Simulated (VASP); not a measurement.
# GaSb (F-43m) in VASP: single point with PBE

Aim: the single point of GaSb with PBE.

Program: VASP 6.6.1. These are calculated values, not measurements. Logs are shortened: lines on timing, memory, paths and dates and some standing lists are left out, and cuts for length are marked.

## (1) The cell of the first run

Symmetry: F-43m, No. 216, cubic system. Conventional cell: a = 6.214 Å, b = 6.214 Å, c = 6.214 Å, α = 90.00°, β = 90.00°, γ = 90.00°. Ga (site symmetry -43m) has 4 Sb at 2.69 Å within 3.5 Å. Sb (site symmetry -43m) has 4 Ga at 2.69 Å within 3.5 Å.

## (2) Single point, PBE

Input file INCAR:

```
SYSTEM = GaSb
  PREC = Accurate
  ENCUT = 500
  EDIFF = 1E-6
  ISMEAR = 0
  SIGMA = 0.1
  LREAL = .FALSE.
  LASPH = .TRUE.
  NELM = 120
  ALGO = Normal
  ISIF = 2
  LWAVE = .FALSE.
  LCHARG = .FALSE.
  GGA = PE
  NBANDS = 16
  GGA_COMPAT = .FALSE.
```

Input file KPOINTS:

```
regular mesh
0
G
  12 12 12
  0 0 0
```

Input file POSCAR:

```
GaSb
1.0
    0.0000000000      3.1071657095      3.1071657095
    3.1071657095      0.0000000000      3.1071657095
    3.1071657095      3.1071657095      0.0000000000
Ga Sb
1 1
Direct
    0.0000000000      0.0000000000      0.0000000000
    0.2500000000      0.2500000000      0.2500000000
```

Potentials or basis: VASP PAW PBE potentials, release 64 (Ga_d, Sb).

Run with:

```console
$ cat potpaw_PBE.64/Ga_d/POTCAR potpaw_PBE.64/Sb/POTCAR > POTCAR
$ mpirun -np 1 vasp_std > vasp.out
```

OUTCAR:

```text
SYSTEM = GaSb
   PREC = Accurate
   ENCUT = 500
   EDIFF = 1E-6
   ISMEAR = 0
   LREAL = .FALSE.
   LASPH = .TRUE.
   NELM = 120
   ISIF = 2
   GGA = PE

 ion  position               nearest neighbor table
   1  0.000  0.000  0.000-   2 2.69   2 2.69   2 2.69   2 2.69
   2  0.250  0.250  0.250-   1 2.69   1 2.69   1 2.69   1 2.69

  LATTYP: Found a face centered cubic cell.
 ALAT       =     6.2143314190

  Lattice vectors:

 A1 = (   0.0000000000,   3.1071657095,   3.1071657095)
 A2 = (   3.1071657095,   0.0000000000,   3.1071657095)
 A3 = (   3.1071657095,   3.1071657095,   0.0000000000)

Analysis of symmetry for initial positions (statically):
=====================================================================
 Subroutine PRICEL returns:
 Original cell was already a primitive cell.

 Routine SETGRP: Setting up the symmetry group for a
 face centered cubic supercell.

 Subroutine GETGRP returns: Found 24 space group operations
 (whereof 24 operations were pure point group operations)
 out of a pool of 48 trial point group operations.

The static configuration has the point symmetry T_d .

Analysis of symmetry for dynamics (positions and initial velocities):
=====================================================================
 Subroutine PRICEL returns:
 Original cell was already a primitive cell.

 Routine SETGRP: Setting up the symmetry group for a
 face centered cubic supercell.

 Subroutine GETGRP returns: Found 24 space group operations
 (whereof 24 operations were pure point group operations)
 out of a pool of 48 trial point group operations.

The dynamic configuration has the point symmetry T_d .

 Subroutine INISYM returns: Found 24 space group operations
 (whereof 24 operations are pure point group operations),
 and found     1 'primitive' translations

----------------------------------------------------------------------------------------

                                     Primitive cell

  volume of cell :      59.9961

  direct lattice vectors                    reciprocal lattice vectors
     0.000000000  3.107165709  3.107165709    -0.160918357  0.160918357  0.160918357
     3.107165709  0.000000000  3.107165709     0.160918357 -0.160918357  0.160918357
     3.107165709  3.107165709  0.000000000     0.160918357  0.160918357 -0.160918357

  length of vectors
     4.394195887  4.394195887  4.394195887     0.278718770  0.278718770  0.278718770

  position of ions in fractional coordinates (direct lattice)
     0.000000000  0.000000000  0.000000000
     0.250000000  0.250000000  0.250000000

  ion indices of the primitive-cell ions
   primitive index   ion index
                 1           1
                 2           2

----------------------------------------------------------------------------------------

 KPOINTS: regular mesh

Automatic generation of k-mesh.
 Grid dimensions read from file:
 generate k-points for:   12   12   12

 Generating k-lattice:

  Cartesian coordinates                     Fractional coordinates (reciprocal lattice)
    -0.013409863  0.013409863  0.013409863     0.083333333  0.000000000  0.000000000
     0.013409863 -0.013409863  0.013409863     0.000000000  0.083333333  0.000000000
     0.013409863  0.013409863 -0.013409863     0.000000000  0.000000000  0.083333333

  Length of vectors
     0.023226564  0.023226564  0.023226564

  Shift w.r.t. Gamma in fractional coordinates (k-lattice)
     0.000000000  0.000000000  0.000000000

 Subroutine IBZKPT returns following result:
 ===========================================

 Found     72 irreducible k-points:

 Following reciprocal coordinates:
            Coordinates               Weight
  0.000000  0.000000  0.000000      1.000000
  0.083333  0.000000  0.000000      8.000000
  0.166667  0.000000  0.000000      8.000000
  0.250000  0.000000  0.000000      8.000000
  0.333333  0.000000  0.000000      8.000000
  0.416667  0.000000  0.000000      8.000000
[... 16 lines left out ...]
  0.500000  0.166667  0.000000     24.000000
 -0.416667  0.166667  0.000000     24.000000
 [... further k-points ...]
   k-points           NKPTS =     72   k-points in BZ     NKDIM =     72   number of bands    NBANDS=     16
   number of dos      NEDOS =    301   number of ions     NIONS =      2
   total plane-waves  NPLWV =  32768
   dimension x,y,z NGX =    32 NGY =   32 NGZ =   32
   dimension x,y,z NGXF=    64 NGYF=   64 NGZF=   64
   ions per type =               1   1
   NGX,Y,Z   is equivalent  to a cutoff of  12.11, 12.11, 12.11 a.u.
   NGXF,Y,Z  is equivalent  to a cutoff of  24.21, 24.21, 24.21 a.u.
 SYSTEM =  GaSb
   PREC   = accura    normal or accurate (medium, high low for compatibility)
   ISTART =      0    job   : 0-new  1-cont  2-samecut
   ICHARG =      2    charge: 1-file 2-atom 10-const
   ISPIN  =      1    spin polarized calculation?
   LNONCOLLINEAR =      F non collinear calculations
   LSORBIT =      F    spin-orbit coupling
   LASPH  =      T    aspherical Exc in radial PAW
   ENCUT  =  500.0 eV  36.75 Ry    6.06 a.u.   8.01  8.01  8.01*2*pi/ulx,y,z
   NELM   =    120;   NELMIN=  2; NELMDL= -5     # of ELM steps
   EDIFF  = 0.1E-05   stopping-criterion for ELM
   LREAL  =      F    real-space projection
   EDIFFG = 0.1E-04   stopping-criterion for IOM
   NSW    =      0    number of steps for IOM
   IBRION =     -1    ionic relax: 0-MD 1-quasi-New 2-CG
   NFREE  =      0    steps in history (QN), initial steepest desc. (CG)
   ISIF   =      2    stress and relaxation
   ISYM   =      2    0-nonsym 1-usesym 2-fastsym
   POTIM  = 0.5000    time-step for ionic-motion
   TEBEG  =    0.0;   TEEND  =   0.0 temperature during run
   PSTRESS=    0.0 pullay stress
   NELECT =      18.0000    total number of electrons
   NUPDOWN=      -1.0000    fix difference up-down
   EMIN   =  10.00;   EMAX   =-10.00  energy-range for DOS
   EFERMI =   0.00;   METHOD = LEGACY
   ISMEAR =     0;   SIGMA  =   0.10  broadening in eV -4-tet -1-fermi 0-gaus
   EFERMI_NEDOS =   21; number of points for ismear=-14 and -15
   IALGO  =     38    algorithm
   IMIX   =      4    mixing-type and parameters
     AMIX     =   0.40;   BMIX     =  1.00
     AMIX_MAG =   1.60;   BMIX_MAG =  1.00
  volume/ion in A,a.u.               =      30.00       202.44
  Fermi-wavevector in a.u.,A,eV,Ry     =   1.095951  2.071048 16.342083  1.201109
  Thomas-Fermi vector in A             =   2.232284
   LORBIT       =      0    0 simple, 1 ext, 2 COOP (PROOUT), +10 PAW based schemes
   GGA     = PE    functional components
   LHFCALC =     F    Hartree Fock is set to
   AEXX    =    0.0000 exact exchange contribution
   IVDW    =     0    specifies the selected vdW correction
   LEPSILON=     F    determine dielectric tensor
   LRPA    =     F    only Hartree local field effects (RPA)
 non-spin polarized calculation
 Gauss-broadening in eV      SIGMA  =   0.10
  energy-cutoff  :      500.00
  volume of cell :       60.00
 maximum number of plane-waves:      1546
   NGX = 17   NGY = 17   NGZ = 17

 number of electron      18.0000015 magnetization

 Free energy of the ion-electron system (eV)
  ---------------------------------------------------
  ext. energy  EPLUGINS =         0.00000000
  ---------------------------------------------------
  free energy    TOTEN  =        -7.37301668 eV

  energy without entropy =       -7.37287981  energy(sigma->0) =       -7.37294825

 E-fermi :   4.4514     XC(G=0):  -8.8863

 val. band max:        4.4018655549   @ k =   0.0000   0.0000   0.0000
 cond. band min:       4.7120699167   @ k =   0.5000   0.0000   0.0000
 fundamental gap:      0.3102043618
 Fermi energy:         4.4513798902

 k-point     1 :       0.0000    0.0000    0.0000
  band No.  band energies     occupation
      1     -10.5455      2.00000
      2     -10.5455      2.00000
      3     -10.5455      2.00000
      4     -10.5025      2.00000
      5     -10.5025      2.00000
      6      -6.7583      2.00000
[... 8 lines left out ...]
     15      12.9051      0.00000
     16      12.9051      0.00000

 k-point     2 :       0.0833    0.0000    0.0000
  band No.  band energies     occupation
      1     -10.5470      2.00000
      2     -10.5448      2.00000
      3     -10.5448      2.00000
      4     -10.5026      2.00000
      5     -10.5026      2.00000
      6      -6.6909      2.00000
[... 8 lines left out ...]
     15      12.4294      0.00000
     16      12.4294      0.00000

 k-point     3 :       0.1667    0.0000    0.0000
  band No.  band energies     occupation
      1     -10.5512      2.00000
      2     -10.5429      2.00000
      3     -10.5429      2.00000
      4     -10.5028      2.00000
      5     -10.5028      2.00000
      6      -6.4929      2.00000
[... 8 lines left out ...]
     15      11.9758      0.00000
     16      11.9758      0.00000

 k-point     4 :       0.2500    0.0000    0.0000
  band No.  band energies     occupation
      1     -10.5569      2.00000
      2     -10.5405      2.00000
      3     -10.5405      2.00000
      4     -10.5028      2.00000
      5     -10.5028      2.00000
      6      -6.1801      2.00000
[... 8 lines left out ...]
     15      11.9474      0.00000
     16      11.9474      0.00000
[... 324 lines left out ...]
 k-point    22 :       0.4167    0.1667    0.0000
  band No.  band energies     occupation
      1     -10.5688      2.00000
      2     -10.5351      2.00000
      3     -10.5339      2.00000
      4     -10.5056      2.00000
      5     -10.5012      2.00000
      6      -5.4404      2.00000
[... 8 lines left out ...]
     15      13.3400      0.00000
     16      14.1315      0.00000

 k-point    23 :       0.5000    0.1667    0.0000
  band No.  band energies     occupation
      1     -10.5708      2.00000
      2     -10.5345      2.00000
      3     -10.5333      2.00000
      4     -10.5047      2.00000
      5     -10.5017      2.00000
      6      -5.1233      2.00000
[... 8 lines left out ...]
     15      13.9583      0.00000
     16      14.1832      0.00000

 k-point    24 :      -0.4167    0.1667    0.0000
  band No.  band energies     occupation
      1     -10.5706      2.00000
      2     -10.5345      2.00000
      3     -10.5337      2.00000
      4     -10.5038      2.00000
      5     -10.5025      2.00000
      6      -5.0719      2.00000
[... 8 lines left out ...]
     15      12.9852      0.00000
     16      13.4297      0.00000

 [... further k-points ...]

------------------------ aborting loop because EDIFF is reached ----------------------------------------

  FORCE on cell =-STRESS in cart. coord.  units (eV):
  Direction    XX          YY          ZZ          XY          YZ          ZX
  --------------------------------------------------------------------------------------
  -------------------------------------------------------------------------------------
  Total        0.0210201      0.0210201      0.0210201      0.0000000      0.0000000      0.0000000
  in kB        0.5613359      0.5613359      0.5613359      0.0000000      0.0000000      0.0000000
  external PRESSURE =       0.5613359 kB  Pullay stress =       0.0000000 kB

 VOLUME and BASIS-vectors are now :
 -----------------------------------------------------------------------------
  energy-cutoff  :      500.00
  volume of cell :       60.00
      direct lattice vectors                 reciprocal lattice vectors
     0.000000000  3.107165709  3.107165709    -0.160918357  0.160918357  0.160918357
     3.107165709  0.000000000  3.107165709     0.160918357 -0.160918357  0.160918357
     3.107165709  3.107165709  0.000000000     0.160918357  0.160918357 -0.160918357

 POSITION                                       TOTAL-FORCE (eV/Angst)
 -----------------------------------------------------------------------------------
      0.00000      0.00000      0.00000         0.000000      0.000000      0.000000
      1.55358      1.55358      1.55358        -0.000000     -0.000000     -0.000000
 -----------------------------------------------------------------------------------
    total drift:                                0.000001      0.000001      0.000001

  FREE ENERGIE OF THE ION-ELECTRON SYSTEM (eV)
  ---------------------------------------------------
  free  energy   TOTEN  =        -7.3730166834 eV

  energy  without entropy=       -7.3728798135  energy(sigma->0) =       -7.37294825
```

Wall time 35 s (1 thread of Intel Xeon (Emerald Rapids), shared host); peak memory 0.22 GiB.

Results:

| Item | Value |
| --- | --- |
| Free energy | -7.3730 eV |
| Pressure | 0.1 GPa |
| Band gap on the k mesh | zero (filled and empty bands touch) |

Levels at points of the mesh, in eV from the Fermi level:
| k point | band 7 | band 8 | band 9 | band 10 | band 11 | band 12 |
| --- | --- | --- | --- | --- | --- | --- |
| (0.00, 0.00, 0.00) | -0.34 | -0.05 | -0.05 | -0.05 | 2.74 | 2.74 |
| (0.50, 0.00, 0.00) | -6.19 | -1.13 | -1.13 | 0.26 | 3.70 | 3.70 |
| (0.50, 0.50, 0.00) | -6.65 | -2.46 | -2.46 | 0.90 | 1.29 | 8.33 |

Caveat: semilocal functionals underestimate gaps, and a narrow one can read as zero; spin-orbit coupling is left out, which moves the levels of the heavy elements.

The gap in the log of VASP goes by the Fermi energy; the results here count the filled bands.